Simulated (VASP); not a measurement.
# W in VASP: further runs

Runs on W. Level: PBEsol. Tasks: single point.

Program: VASP 6.6.1. These are calculated values, not measurements. Logs are shortened: lines on timing, memory, paths and dates and some standing lists are left out, and cuts for length are marked.

## Step 1: The cell of the first run

It takes space group I4/mmm (No. 139, tetragonal). The conventional cell has a = 3.243 Å, b = 3.243 Å, c = 3.195 Å, α = 90.00°, β = 90.00°, γ = 90.00°. Within 3.7 Å of W (site symmetry 4/mmm) lie 14 W at 2.79 to 3.24 Å.

## Step 2: Single point, PBEsol (strain +0.015 along x and y, +0.000 along z)

Input file INCAR:

```
PREC = Accurate
ENCUT = 500
EDIFF = 1E-6
ISMEAR = 0
SIGMA = 0.15
LREAL = False
LASPH = True
NELM = 120
ALGO = Normal
ISIF = 2
LWAVE = False
LCHARG = False
GGA = PS
NBANDS = 13
GGA_COMPAT = False
```

Input file KPOINTS:

```
Automatic mesh
0
Gamma
  20 20 20
```

Input file POSCAR:

```
W
1.0
   -1.6212595000      1.6212595000      1.5973000000
    1.6212595000     -1.6212595000      1.5973000000
    1.6212595000      1.6212595000     -1.5973000000
W
1
Direct
    0.0000000000      0.0000000000      0.0000000000
```

Potentials or basis: VASP PAW PBE potentials, release 64 (W_sv).

Started as:

```
> cat potpaw_PBE.64/W_sv/POTCAR > POTCAR
> mpirun -np 1 vasp_std > vasp.out
```

OUTCAR:

```text
PREC = Accurate
   ENCUT = 500
   EDIFF = 1E-6
   ISMEAR = 0
   LREAL = False
   LASPH = True
   NELM = 120
   ISIF = 2
   GGA = PS

 ion  position               nearest neighbor table
   1  0.000  0.000  0.000-

  LATTYP: Found a body centered tetragonal cell.
 ALAT       =     3.2425190000
 C/A-ratio  =     0.9852216749

  Lattice vectors:

 A1 = (  -1.6212595000,   1.6212595000,   1.5973000000)
 A2 = (   1.6212595000,  -1.6212595000,   1.5973000000)
 A3 = (   1.6212595000,   1.6212595000,  -1.5973000000)

Analysis of symmetry for initial positions (statically):
=====================================================================
 Subroutine PRICEL returns:
 Original cell was already a primitive cell.

 Routine SETGRP: Setting up the symmetry group for a
 body centered tetragonal supercell.

 Subroutine GETGRP returns: Found 16 space group operations
 (whereof 16 operations were pure point group operations)
 out of a pool of 16 trial point group operations.

The static configuration has the point symmetry D_4h.

Analysis of symmetry for dynamics (positions and initial velocities):
=====================================================================
 Subroutine PRICEL returns:
 Original cell was already a primitive cell.

 Routine SETGRP: Setting up the symmetry group for a
 body centered tetragonal supercell.

 Subroutine GETGRP returns: Found 16 space group operations
 (whereof 16 operations were pure point group operations)
 out of a pool of 16 trial point group operations.

The dynamic configuration has the point symmetry D_4h.

 Subroutine INISYM returns: Found 16 space group operations
 (whereof 16 operations are pure point group operations),
 and found     1 'primitive' translations

----------------------------------------------------------------------------------------

                                     Primitive cell

  volume of cell :      16.7939

  direct lattice vectors                    reciprocal lattice vectors
    -1.621259500  1.621259500  1.597300000     0.000000000  0.308402202  0.313028235
     1.621259500 -1.621259500  1.597300000     0.308402202  0.000000000  0.313028235
     1.621259500  1.621259500 -1.597300000     0.308402202  0.308402202  0.000000000

  length of vectors
     2.794339282  2.794339282  2.794339282     0.439429851  0.439429851  0.436146577

  position of ions in fractional coordinates (direct lattice)
     0.000000000  0.000000000  0.000000000

  ion indices of the primitive-cell ions
   primitive index   ion index
                 1           1

----------------------------------------------------------------------------------------

 KPOINTS: Automatic mesh

Automatic generation of k-mesh.
 Grid dimensions read from file:
 generate k-points for:   20   20   20

 Generating k-lattice:

  Cartesian coordinates                     Fractional coordinates (reciprocal lattice)
     0.000000000  0.015420110  0.015651412     0.050000000 -0.000000000  0.000000000
     0.015420110  0.000000000  0.015651412    -0.000000000  0.050000000  0.000000000
     0.015420110  0.015420110  0.000000000     0.000000000  0.000000000  0.050000000

  Length of vectors
     0.021971493  0.021971493  0.021807329

  Shift w.r.t. Gamma in fractional coordinates (k-lattice)
     0.000000000  0.000000000  0.000000000

 Subroutine IBZKPT returns following result:
 ===========================================

 Found    641 irreducible k-points:

 Following reciprocal coordinates:
            Coordinates               Weight
  0.000000  0.000000  0.000000      1.000000
  0.050000  0.000000  0.000000      8.000000
  0.100000 -0.000000  0.000000      8.000000
  0.150000 -0.000000  0.000000      8.000000
  0.200000 -0.000000  0.000000      8.000000
  0.250000 -0.000000  0.000000      8.000000
[... 16 lines left out ...]
 -0.400000  0.050000 -0.000000     16.000000
 -0.350000  0.050000 -0.000000     16.000000
 [... further k-points ...]
   k-points           NKPTS =    641   k-points in BZ     NKDIM =    641   number of bands    NBANDS=     13
   number of dos      NEDOS =    301   number of ions     NIONS =      1
   total plane-waves  NPLWV =   8000
   dimension x,y,z NGX =    20 NGY =   20 NGZ =   20
   dimension x,y,z NGXF=    40 NGYF=   40 NGZF=   40
   ions per type =               1
   NGX,Y,Z   is equivalent  to a cutoff of  11.90, 11.90, 11.90 a.u.
   NGXF,Y,Z  is equivalent  to a cutoff of  23.80, 23.80, 23.80 a.u.
 SYSTEM =  unknown system
   PREC   = accura    normal or accurate (medium, high low for compatibility)
   ISTART =      0    job   : 0-new  1-cont  2-samecut
   ICHARG =      2    charge: 1-file 2-atom 10-const
   ISPIN  =      1    spin polarized calculation?
   LNONCOLLINEAR =      F non collinear calculations
   LSORBIT =      F    spin-orbit coupling
   LASPH  =      T    aspherical Exc in radial PAW
   ENCUT  =  500.0 eV  36.75 Ry    6.06 a.u.   5.09  5.09  5.09*2*pi/ulx,y,z
   NELM   =    120;   NELMIN=  2; NELMDL= -5     # of ELM steps
   EDIFF  = 0.1E-05   stopping-criterion for ELM
   LREAL  =      F    real-space projection
   EDIFFG = 0.1E-04   stopping-criterion for IOM
   NSW    =      0    number of steps for IOM
   IBRION =     -1    ionic relax: 0-MD 1-quasi-New 2-CG
   NFREE  =      0    steps in history (QN), initial steepest desc. (CG)
   ISIF   =      2    stress and relaxation
   ISYM   =      2    0-nonsym 1-usesym 2-fastsym
   POTIM  = 0.5000    time-step for ionic-motion
   TEBEG  =    0.0;   TEEND  =   0.0 temperature during run
   PSTRESS=    0.0 pullay stress
   NELECT =      14.0000    total number of electrons
   NUPDOWN=      -1.0000    fix difference up-down
   EMIN   =  10.00;   EMAX   =-10.00  energy-range for DOS
   EFERMI =   0.00;   METHOD = LEGACY
   ISMEAR =     0;   SIGMA  =   0.15  broadening in eV -4-tet -1-fermi 0-gaus
   EFERMI_NEDOS =   21; number of points for ismear=-14 and -15
   IALGO  =     38    algorithm
   IMIX   =      4    mixing-type and parameters
     AMIX     =   0.40;   BMIX     =  1.00
     AMIX_MAG =   1.60;   BMIX_MAG =  1.00
  volume/ion in A,a.u.               =      16.79       113.33
  Fermi-wavevector in a.u.,A,eV,Ry     =   1.540755  2.911605 32.299235  2.373927
  Thomas-Fermi vector in A             =   2.646798
   LORBIT       =      0    0 simple, 1 ext, 2 COOP (PROOUT), +10 PAW based schemes
   GGA     = PS    functional components
   LHFCALC =     F    Hartree Fock is set to
   AEXX    =    0.0000 exact exchange contribution
   IVDW    =     0    specifies the selected vdW correction
   LEPSILON=     F    determine dielectric tensor
   LRPA    =     F    only Hartree local field effects (RPA)
 non-spin polarized calculation
 Gauss-broadening in eV      SIGMA  =   0.15
  energy-cutoff  :      500.00
  volume of cell :       16.79
 maximum number of plane-waves:       442
   NGX = 11   NGY = 11   NGZ = 11

 number of electron      13.9999995 magnetization

 Free energy of the ion-electron system (eV)
  ---------------------------------------------------
  ext. energy  EPLUGINS =         0.00000000
  ---------------------------------------------------
  free energy    TOTEN  =       -13.74254796 eV

  energy without entropy =      -13.73851464  energy(sigma->0) =      -13.74053130

 E-fermi :  10.4907     XC(G=0): -13.4371

 val. band max:       10.4750223965   @ k =  -0.2500  -0.3000   0.2000
 cond. band min:      10.4998989704   @ k =  -0.1500   0.2500   0.1000
 fundamental gap:      0.0248765739
 Fermi energy:        10.4907469750

 k-point     1 :       0.0000    0.0000    0.0000
  band No.  band energies     occupation
      1     -63.7716      2.00000
      2     -27.4084      2.00000
      3     -27.4084      2.00000
      4     -27.4004      2.00000
      5       1.1303      2.00000
      6       9.1947      2.00000
      7       9.3801      2.00000
      8       9.3801      2.00000
      9      12.4303      0.00000
     10      12.6754      0.00000
     11      24.7766      0.00000
     12      24.7766      0.00000
     13      25.0545      0.00000

 k-point     2 :       0.0500    0.0000    0.0000
  band No.  band energies     occupation
      1     -63.7691      2.00000
      2     -27.4329      2.00000
      3     -27.4174      2.00000
      4     -27.4041      2.00000
      5       1.2446      2.00000
      6       9.1806      2.00000
      7       9.3638      2.00000
      8       9.4337      2.00000
      9      12.3977      0.00000
     10      12.6024      0.00000
     11      24.9393      0.00000
     12      24.9723      0.00000
     13      25.2555      0.00000

 k-point     3 :       0.1000   -0.0000    0.0000
  band No.  band energies     occupation
      1     -63.7617      2.00000
      2     -27.5131      2.00000
      3     -27.4433      2.00000
      4     -27.4051      2.00000
      5       1.5780      2.00000
      6       9.0138      2.00000
      7       9.2973      2.00000
      8       9.7294      2.00000
      9      12.2260      0.00000
     10      12.5372      0.00000
     11      25.2366      0.00000
     12      25.5447      0.00000
     13      25.9065      0.00000
[... 305 lines left out ...]
 k-point    23 :      -0.4000    0.0500   -0.0000
  band No.  band energies     occupation
      1     -63.6818      2.00000
      2     -28.3187      2.00000
      3     -27.7180      2.00000
      4     -27.4223      2.00000
      5       4.5681      2.00000
      6       7.3744      2.00000
      7       9.3925      2.00000
      8      12.4622      0.00000
      9      13.1474      0.00000
     10      14.6412      0.00000
     11      22.4024      0.00000
     12      23.1715      0.00000
     13      28.5220      0.00000

 k-point    24 :      -0.3500    0.0500   -0.0000
  band No.  band energies     occupation
      1     -63.6950      2.00000
      2     -28.1931      2.00000
      3     -27.6719      2.00000
      4     -27.4207      2.00000
      5       4.3319      2.00000
      6       7.6092      2.00000
      7       8.8350      2.00000
      8      12.2570      0.00000
      9      12.9880      0.00000
     10      13.5647      0.00000
     11      23.4791      0.00000
     12      24.4344      0.00000
     13      30.0701      0.00000

 [... further k-points ...]

------------------------ aborting loop because EDIFF is reached ----------------------------------------

  FORCE on cell =-STRESS in cart. coord.  units (eV):
  Direction    XX          YY          ZZ          XY          YZ          ZX
  --------------------------------------------------------------------------------------
  -------------------------------------------------------------------------------------
  Total       -2.1222194     -2.1222194     -1.6435907      0.0000000     -0.0000000      0.0000000
  in kB     -202.4646973   -202.4646973   -156.8024046      0.0000000     -0.0000000      0.0000000
  external PRESSURE =    -187.2439331 kB  Pullay stress =       0.0000000 kB

 VOLUME and BASIS-vectors are now :
 -----------------------------------------------------------------------------
  energy-cutoff  :      500.00
  volume of cell :       16.79
      direct lattice vectors                 reciprocal lattice vectors
    -1.621259500  1.621259500  1.597300000     0.000000000  0.308402202  0.313028235
     1.621259500 -1.621259500  1.597300000     0.308402202  0.000000000  0.313028235
     1.621259500  1.621259500 -1.597300000     0.308402202  0.308402202  0.000000000

 POSITION                                       TOTAL-FORCE (eV/Angst)
 -----------------------------------------------------------------------------------
      0.00000      0.00000      0.00000        -0.000000     -0.000000     -0.000000
 -----------------------------------------------------------------------------------
    total drift:                                0.000000     -0.000000      0.000000

  FREE ENERGIE OF THE ION-ELECTRON SYSTEM (eV)
  ---------------------------------------------------
  free  energy   TOTEN  =       -13.7425479559 eV

  energy  without entropy=      -13.7385146397  energy(sigma->0) =      -13.74053130
```

Wall time 73 s (1 thread of Intel Xeon (Emerald Rapids), shared host); peak memory 0.23 GiB.

What came out:

- Free energy: -13.7425 eV
- Pressure: -18.7 GPa
- Band gap on the k mesh: zero (bands 7 and 8 overlap by 5.86 eV)

Caveat: the cell differs from its parent crystal (strain +0.015 along x and y, +0.000 along z); the cell stands under tension; the PAW data sets were made with another functional, which shifts forces and pressure a little; spin-orbit coupling is left out, which moves the levels of the heavy elements.

## Step 3: Single point, PBEsol (strain -0.030 along x and y, -0.030 along z)

Input file INCAR:

```
SYSTEM = W
ALGO = Normal
EDIFF = 1E-6
ENCUT = 500
GGA = PS
GGA_COMPAT = .FALSE.
ISIF = 2
ISMEAR = 0
LASPH = .TRUE.
LCHARG = .TRUE.
LELF = .TRUE.
LREAL = .FALSE.
LVHAR = .TRUE.
LWAVE = .FALSE.
NBANDS = 13
NELM = 120
PREC = Accurate
SIGMA = 0.15
```

Input file KPOINTS:

```
k-points
0
G
  20 20 20
  0 0 0
```

Input file POSCAR:

```
W
1.0
   -1.5493810000      1.5493810000      1.5493810000
    1.5493810000     -1.5493810000      1.5493810000
    1.5493810000      1.5493810000     -1.5493810000
W
1
Direct
    0.0000000000      0.0000000000      0.0000000000
```

Potentials or basis: VASP PAW PBE potentials, release 64 (W_sv).

Started as:

```
> cat potpaw_PBE.64/W_sv/POTCAR > POTCAR
> mpirun -np 1 vasp_std > vasp.out
```

It took 26 s on 1 thread of Intel Xeon (Emerald Rapids), shared host; peak memory 0.16 GiB.

It converged, with:

```
Free energy            : -13.7596 eV
Pressure               : 20.2 GPa
Band gap on the k mesh : zero (bands 7 and 8 overlap by 7.00 eV)
```

Levels at points of the mesh, in eV from the Fermi level:
| k point | band 3 | band 4 | band 5 | band 6 | band 7 | band 8 | band 9 | band 10 | band 11 | band 12 |
| --- | --- | --- | --- | --- | --- | --- | --- | --- | --- | --- |
| (0.00, 0.00, 0.00) | -37.58 | -37.58 | -10.05 | -1.41 | -1.41 | -1.41 | 2.33 | 2.33 | 14.63 | 14.63 |
| (0.50, 0.00, 0.00) | -38.09 | -37.59 | -6.77 | -3.95 | 0.89 | 2.27 | 3.33 | 6.70 | 11.61 | 12.09 |
| (0.50, 0.50, 0.50) | -38.68 | -38.68 | -6.44 | -6.44 | 5.60 | 5.60 | 5.60 | 8.74 | 8.74 | 8.74 |

Caveat: the cell differs from its parent crystal (strain -0.030 along x and y, -0.030 along z); the cell stands under pressure; the PAW data sets were made with another functional, which shifts forces and pressure a little; spin-orbit coupling is left out, which moves the levels of the heavy elements.

The gap in the log of VASP goes by the Fermi energy; the results here count the filled bands.